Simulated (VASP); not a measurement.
# GaSi30 (a cell with a defect) in VASP: further runs

GaSi30 (a cell with a defect) is run at these levels: PBE; tasks: single point.

Everything below comes from runs of VASP 6.6.1. Logs are shortened: lines on timing, memory, paths and dates and some standing lists are left out, and cuts for length are marked.

## 1. The cell of the first run

The cell holds a defect, 31 atoms: a = 9.474 Å, b = 9.474 Å, c = 9.474 Å, α = 109.47°, β = 109.47°, γ = 109.47°.

## 2. Single point, PBE, collinear spin

File INCAR:

```
SYSTEM = GaSi30
PREC     = Accurate       ! precision mode
ENCUT    = 400            ! plane-wave cutoff, eV
EDIFF    = 1E-6           ! SCF threshold, eV
ISMEAR   = -1             ! smearing method
SIGMA    = 0.01           ! smearing width, eV
LREAL    = Auto         
LASPH    = .TRUE.         ! aspherical terms in the spheres
NELM     = 200            ! most SCF steps
ALGO     = Normal         ! electronic algorithm
ISIF     = 2              ! what is computed and relaxed
LWAVE    = .FALSE.        ! write WAVECAR
LCHARG   = .FALSE.        ! write CHGCAR
ISPIN    = 2              ! spin polarisation
MAGMOM   = 0.02 0 0.02 0 0 0.01 0 0.02 0.01 0.08 0.01 0 0 0.01 0.01 0 0.01 0 0.01 0 0.02 0.02 0.01 0 0.02 0.02 0 0.01 0.01 0.02 0.01 ! initial moments
LORBIT   = 11             ! projections on sites
NUPDOWN  = 1.0            ! fixed moment
GGA      = PE             ! functional
NBANDS   = 92             ! bands
GGA_COMPAT= .FALSE.
```

File KPOINTS:

```
regular mesh
0
G
  1 1 1
  0 0 0
```

File POSCAR:

```
GaSi30
1.0
   -5.4697269700      5.4697269700      5.4697269700
    5.4697269700     -5.4697269700      5.4697269700
    5.4697269700      5.4697269700     -5.4697269700
Si Ga
30 1
Direct
   -0.0001551086      0.0025208007      0.2463429653
   -0.0009213123      0.2518010480      0.0046932358
    0.0003224079      0.4997350955      0.7392376793
    0.0015132271      0.7462451940      0.5005762234
    0.2461194368     -0.0031124382      0.0002155277
    0.2473576561      0.2502425001      0.7546361616
    0.2469981582      0.7476888879      0.2524477662
    0.4969698643     -0.0030527386      0.7434893470
    0.4879028396      0.2672707280      0.5012654632
    0.4968094735      0.4995698605      0.2567859088
    0.4966573482      0.7489993635      0.0040570360
    0.7488158863      0.0024530670      0.5031128628
    0.7549391453      0.2531547634      0.2540392986
    0.7485899996      0.4997457939     -0.0000785205
    0.7200465463      0.7319960735      0.7336396094
   -0.0008506993      0.0002756914      0.4985314375
    0.0148576910      0.2604882614      0.2591732074
   -0.0020958872      0.4997128519     -0.0063937142
   -0.0154319280      0.7453406636      0.7424350348
    0.2503516940      0.0037160669      0.2525128567
    0.2456529821      0.2481000480      0.0053753482
    0.2607709929      0.4996108928      0.7488383963
    0.2541765202      0.7389548404      0.4982244031
    0.4987079692     -0.0009364794     -0.0021011109
    0.4942066445      0.2554807385      0.7487148271
    0.4971926059      0.7511404265      0.2570317244
    0.7462792325     -0.0043607389      0.7486331144
    0.7390934597      0.2539997087      0.4968486850
    0.7500911194      0.4996895302      0.2529744099
    0.7384162034      0.7440124354     -0.0069815252
    0.3369974648      0.4987946835      0.5126706725
```

Potentials or basis: VASP PAW PBE potentials, release 64 (Si, Ga_d).

Launch:

```sh
$ cat potpaw_PBE.64/Si/POTCAR potpaw_PBE.64/Ga_d/POTCAR > POTCAR
$ mpirun -np 1 vasp_gam > vasp.out
```

OUTCAR:

```text
SYSTEM = GaSi30
   PREC = Accurate
   ENCUT = 400
   EDIFF = 1E-6
   ISMEAR = -1
   LREAL = Auto
   LASPH = .TRUE.
   NELM = 200
   ISIF = 2
   ISPIN = 2
   LORBIT = 11
   NUPDOWN = 1.0
   GGA = PE

 ion  position               nearest neighbor table
   1  1.000  0.003  0.246-  20 2.35  17 2.36  16 2.40  30 2.44
   2  0.999  0.252  0.005-  17 2.34  21 2.35  18 2.39  27 2.42
   3  0.000  0.500  0.739-  28 2.37  19 2.37  18 2.42  22 2.44
   4  0.002  0.746  0.501-  19 2.35  29 2.35  16 2.42  23 2.42
   5  0.246  0.997  0.000-  20 2.36  21 2.37  24 2.39  19 2.44
   6  0.247  0.250  0.755-  25 2.34  22 2.34  16 2.38  21 2.39
   7  0.247  0.748  0.252-  23 2.34  26 2.35  18 2.39  20 2.41
   8  0.497  0.997  0.743-  27 2.35  23 2.36  24 2.40  25 2.44
   9  0.488  0.267  0.501-  25 2.37  20 2.38  28 2.44  31 2.98
  10  0.497  0.500  0.257-  21 2.38  26 2.38  29 2.41
  11  0.497  0.749  0.004-  30 2.34  22 2.34  24 2.38  26 2.39
  12  0.749  0.002  0.503-  27 2.36  26 2.37  16 2.39  28 2.43
  13  0.755  0.253  0.254-  28 2.35  29 2.35  24 2.42  17 2.42
  14  0.749  0.500  1.000-  25 2.37  30 2.37  18 2.38  29 2.39
  15  0.720  0.732  0.734-  30 2.37  27 2.38  19 2.44  31 2.99
  16  0.999  0.000  0.499-   6 2.38  12 2.39   1 2.40   4 2.42
[... 12 lines left out ...]
  29  0.750  0.500  0.253-  13 2.35   4 2.35  14 2.39  10 2.41
  30  0.738  0.744  0.993-  11 2.34  15 2.37  14 2.37   1 2.44
  31  0.337  0.499  0.513-  22 2.57  17 2.66  23 2.67   9 2.98  15 2.99

  LATTYP: Found a body centered cubic cell.
 ALAT       =    10.9394539400

  Lattice vectors:

 A1 = (  -5.4697269700,   5.4697269700,   5.4697269700)
 A2 = (   5.4697269700,  -5.4697269700,   5.4697269700)
 A3 = (   5.4697269700,   5.4697269700,  -5.4697269700)

Analysis of symmetry for initial positions (statically):
=====================================================================
 Subroutine PRICEL returns:
 Original cell was already a primitive cell.

 Routine SETGRP: Setting up the symmetry group for a
 body centered cubic supercell.

 Subroutine GETGRP returns: Found  1 space group operations
 (whereof  1 operations were pure point group operations)
 out of a pool of 48 trial point group operations.

The static configuration has the point symmetry C_1 .

Analysis of symmetry for dynamics (positions and initial velocities):
=====================================================================
 Subroutine PRICEL returns:
 Original cell was already a primitive cell.

 Routine SETGRP: Setting up the symmetry group for a
 body centered cubic supercell.

 Subroutine GETGRP returns: Found  1 space group operations
[... 193 lines left out ...]
  ext. energy  EPLUGINS =         0.00000000
  ---------------------------------------------------
  free energy    TOTEN  =      -159.71170544 eV

  energy without entropy =     -159.71170347  energy(sigma->0) =     -159.71170446

 E-fermi :   5.1888     XC(G=0):  -9.2536

 val. band max:        5.8314889255   @ k =   0.0000   0.0000   0.0000
 cond. band min:       6.0459429476   @ k =   0.0000   0.0000   0.0000
 fundamental gap:      0.2144540221
 Fermi energy:         5.9492533893

 spin component 1

 k-point     1 :       0.0000    0.0000    0.0000
  band No.  band energies     occupation
      1      -9.2280      1.00000
      2      -9.2233      1.00000
      3      -9.1947      1.00000
      4      -9.1772      1.00000
      5      -9.1749      1.00000
      6      -6.3575      1.00000
[... 70 lines left out ...]
     77       7.7057      0.00000
     78       7.7598      0.00000
 Fermi energy:         5.1887938458

 spin component 2

 k-point     1 :       0.0000    0.0000    0.0000
  band No.  band energies     occupation
      1      -9.2254      1.00000
      2      -9.2191      1.00000
      3      -9.1928      1.00000
      4      -9.1746      1.00000
      5      -9.1701      1.00000
      6      -6.3274      1.00000
[... 70 lines left out ...]
     77       7.7459      0.00000
     78       7.7953      0.00000
 [bands above 78 left out]

------------------------ aborting loop because EDIFF is reached ----------------------------------------

  FORCE on cell =-STRESS in cart. coord.  units (eV):
  Direction    XX          YY          ZZ          XY          YZ          ZX
  --------------------------------------------------------------------------------------
  -------------------------------------------------------------------------------------
  Total       -7.0962152     -8.5029114     -7.0651780      4.2467592     -4.2329678     -0.8534846
  in kB      -17.3692243    -20.8123587    -17.2932552     10.3946837    -10.3609270     -2.0890525
  external PRESSURE =     -18.4916127 kB  Pullay stress =       0.0000000 kB

 VOLUME and BASIS-vectors are now :
 -----------------------------------------------------------------------------
  energy-cutoff  :      400.00
  volume of cell :      654.57
      direct lattice vectors                 reciprocal lattice vectors
    -5.469726970  5.469726970  5.469726970     0.000000000  0.091412241  0.091412241
     5.469726970 -5.469726970  5.469726970     0.091412241  0.000000000  0.091412241
     5.469726970  5.469726970 -5.469726970     0.091412241  0.091412241  0.000000000

 POSITION                                       TOTAL-FORCE (eV/Angst)
 -----------------------------------------------------------------------------------
     -4.10766      6.80252      4.13524         0.000382     -0.002915      0.000128
     -4.06173      4.11308      6.81630        -0.006091      0.000824      0.001158
      6.77508      1.31178     -1.30825        -0.003018      0.002612      0.000240
      6.81150     -1.33547      1.35202         0.000541     -0.000622     -0.001634
      4.10768     -4.10532      6.79773         0.003346      0.000766     -0.004083
      4.14343      4.11187     -1.40592         0.005803     -0.003962      0.002918
[... 23 lines left out ...]
      5.46215      5.40093      2.67694         0.000564     -0.002636     -0.003107
      3.68916      1.91918      1.76739         0.020206      0.004503      0.014837
 -----------------------------------------------------------------------------------
    total drift:                               -0.000531     -0.002619      0.002917

  FREE ENERGIE OF THE ION-ELECTRON SYSTEM (eV)
  ---------------------------------------------------
  free  energy   TOTEN  =      -159.7117054429 eV

  energy  without entropy=     -159.7117034678  energy(sigma->0) =     -159.71170446

 total charge

# of ion       s       p       d       tot
------------------------------------------
    1        0.756   0.915   0.000   1.671
    2        0.746   0.930   0.000   1.675
    3        0.752   0.909   0.000   1.661
    4        0.744   0.917   0.000   1.661
    5        0.742   0.922   0.000   1.664
    6        0.745   0.933   0.000   1.678
[... 23 lines left out ...]
   30        0.746   0.926   0.000   1.672
   31        0.915   0.634   9.942  11.490
--------------------------------------------------
tot         23.432  27.901   9.942  61.275

 magnetization (x)

# of ion       s       p       d       tot
------------------------------------------
    1        0.011   0.003   0.000   0.014
    2        0.002   0.000   0.000   0.002
    3        0.011   0.003   0.000   0.014
    4        0.002  -0.002   0.000   0.000
    5        0.000   0.001   0.000   0.001
    6        0.000   0.002   0.000   0.003
[... 23 lines left out ...]
   30        0.001   0.014   0.000   0.015
   31        0.002   0.005   0.003   0.010
--------------------------------------------------
tot          0.087   0.164   0.003   0.254
```

It took 4.2 min on 1 thread of Intel Xeon 8481C, shared host; peak memory 0.72 GiB.

What came out:

```yaml
Free_energy: -159.7117 eV
Pressure: -1.8 GPa
Largest_force: 0.025 eV/Å
Net_moment: 1.00 μB per cell
Site_moments: Si +0.01, +0.00, +0.07, -0.00 (each value once); Ga +0.01 μB
Valence_electrons_inside_the_program's_atomic_spheres: Si 1.67, 1.68, 1.66, 1.61, 1.62, 1.64, 1.65 (each value once); Ga 11.49
```

Forces in eV/Å, atoms in the order of the input:
```
Si   0.000 -0.003  0.000
Si  -0.006  0.001  0.001
Si  -0.003  0.003  0.000
Si   0.001 -0.001 -0.002
Si   0.003  0.001 -0.004
Si   0.006 -0.004  0.003
Si  -0.003  0.010 -0.004
Si  -0.010  0.003 -0.001
Si  -0.005  0.001 -0.016
Si   0.002 -0.012  0.000
Si  -0.003  0.002  0.000
Si   0.000  0.002 -0.006
Si   0.003  0.000 -0.003
Si   0.001 -0.003 -0.002
Si   0.009  0.006  0.010
Si  -0.008  0.001  0.006
Si  -0.021 -0.007 -0.007
Si  -0.001  0.000 -0.001
Si  -0.009  0.003  0.003
Si   0.008 -0.001  0.002
Si   0.005  0.003 -0.005
Si   0.000  0.001  0.001
Si   0.007  0.002 -0.001
Si   0.001 -0.003 -0.002
Si  -0.002 -0.003 -0.003
Si  -0.001  0.000  0.004
Si   0.004 -0.003  0.002
Si   0.003 -0.003  0.011
Si  -0.001  0.003  0.003
Si   0.001 -0.003 -0.003
Ga   0.020  0.005  0.015
```

Caveat: the k points lie up to 0.81 Å⁻¹ apart, too coarse for converged energies, forces and pressures; the total moment is fixed, so each spin has its own Fermi level and the state may be an excited one.

## 3. Single point, PBE

File INCAR:

```
SYSTEM = GaSi30
PREC = Accurate ; ENCUT = 400
EDIFF = 1E-6 ; ISMEAR = -1
SIGMA = 0.01 ; LREAL = Auto
LASPH = .TRUE. ; NELM = 120
ALGO = Normal ; ISIF = 2
LWAVE = .FALSE. ; LCHARG = .FALSE.
GGA = PE ; NBANDS = 88
NELECT = 134.0 ; GGA_COMPAT = .FALSE.
```

KPOINTS is that of step 2.

File POSCAR:

```
GaSi30
1.0
   -5.4697269700      5.4697269700      5.4697269700
    5.4697269700     -5.4697269700      5.4697269700
    5.4697269700      5.4697269700     -5.4697269700
Si Ga
30 1
Direct
    0.0018322670      0.0125235684      0.2597636971
   -0.0005892433      0.2520064544      0.0119209789
   -0.0007762728      0.5018478098      0.7442478431
   -0.0021073264      0.7321678983      0.4998613304
    0.2425540630      0.0063896242     -0.0002303588
    0.2418598784      0.2526861958      0.7396453282
    0.2455089637      0.7494845762      0.2500283849
    0.4950262627     -0.0010183324      0.7494175710
    0.4877168485      0.2253566781      0.4998526462
    0.4902256575      0.5033334415      0.2474286207
    0.4872258734      0.7398698367     -0.0123895581
    0.7482244585     -0.0012554557      0.4997299710
    0.7548836574      0.2575308617      0.2554626598
    0.7424450109      0.5062781955     -0.0001261489
    0.7428025242      0.7559088457      0.7522108549
   -0.0035384764     -0.0117400741      0.4997670844
    0.0186080586      0.2732541328      0.2788591658
   -0.0052866441      0.4974184296      0.0000915037
   -0.0082719851      0.7481604699      0.7501732760
    0.2363597867     -0.0052450516      0.2443382471
    0.2447369873      0.2576558223     -0.0022144615
    0.2393256569      0.4943129730      0.7203308358
    0.2549784491      0.7332587206      0.4996330740
    0.4945216671     -0.0028102865     -0.0004742467
    0.4917153113      0.2499923684      0.7551397945
    0.4920511599      0.7499298452      0.2481526057
    0.7434721189      0.0016021823      0.7512179351
    0.7466792259      0.2507722977      0.4998144359
    0.7412678041      0.4978374634      0.2494933490
    0.7465115759      0.7593938459      0.0015409361
    0.4741518204      0.4861113753      0.4998021867
```

Potentials or basis: VASP PAW PBE potentials, release 64 (Si, Ga_d).

Launch:

```sh
$ cat potpaw_PBE.64/Si/POTCAR potpaw_PBE.64/Ga_d/POTCAR > POTCAR
$ mpirun -np 1 vasp_gam > vasp.out
```

It took 78 s on 1 thread of Intel Xeon (Emerald Rapids), shared host; peak memory 0.5 GiB.

Results (log left out):

* Free energy: -153.6136 eV
* Largest force: 0.033 eV/Å

Forces on the atoms (eV/Å):
```
Si   0.009  0.013 -0.007
Si   0.006 -0.016  0.008
Si   0.020  0.015  0.002
Si   0.015 -0.016  0.019
Si  -0.006  0.004  0.000
Si  -0.012 -0.009 -0.007
Si  -0.010 -0.027  0.014
Si   0.026  0.011  0.015
Si   0.017 -0.019  0.002
Si   0.011  0.003  0.012
Si   0.015 -0.007  0.008
Si  -0.008  0.006  0.005
Si  -0.015 -0.021  0.002
Si  -0.004  0.005  0.001
Si  -0.001 -0.010  0.015
Si  -0.006  0.007 -0.016
Si  -0.001  0.005 -0.007
Si  -0.007  0.004 -0.006
Si  -0.005  0.001  0.001
Si  -0.013  0.014 -0.004
Si  -0.001 -0.006 -0.003
Si  -0.004  0.002 -0.008
Si   0.008 -0.010 -0.010
Si  -0.003  0.007 -0.007
Si  -0.013  0.013 -0.005
Si  -0.008 -0.003  0.002
Si   0.003  0.011  0.001
Si  -0.001  0.000 -0.002
Si  -0.002  0.007  0.002
Si   0.007  0.001 -0.002
Ga  -0.016  0.015 -0.024
```

Levels at points of the mesh, in eV from the Fermi level:
```tsv
k point	band 64	band 65	band 66	band 67	band 68	band 69	band 70	band 71
(0.00, 0.00, 0.00)	-1.15	-1.12	-1.04	-0.08	0.08	0.10	0.10	0.20
```

Caveat: the k points lie up to 0.81 Å⁻¹ apart, too coarse for converged energies, forces and pressures; the cell carries a net charge on a neutralising background, which shifts energy and pressure; the cell is charged against a uniform background, so pressure and absolute levels hang on convention.
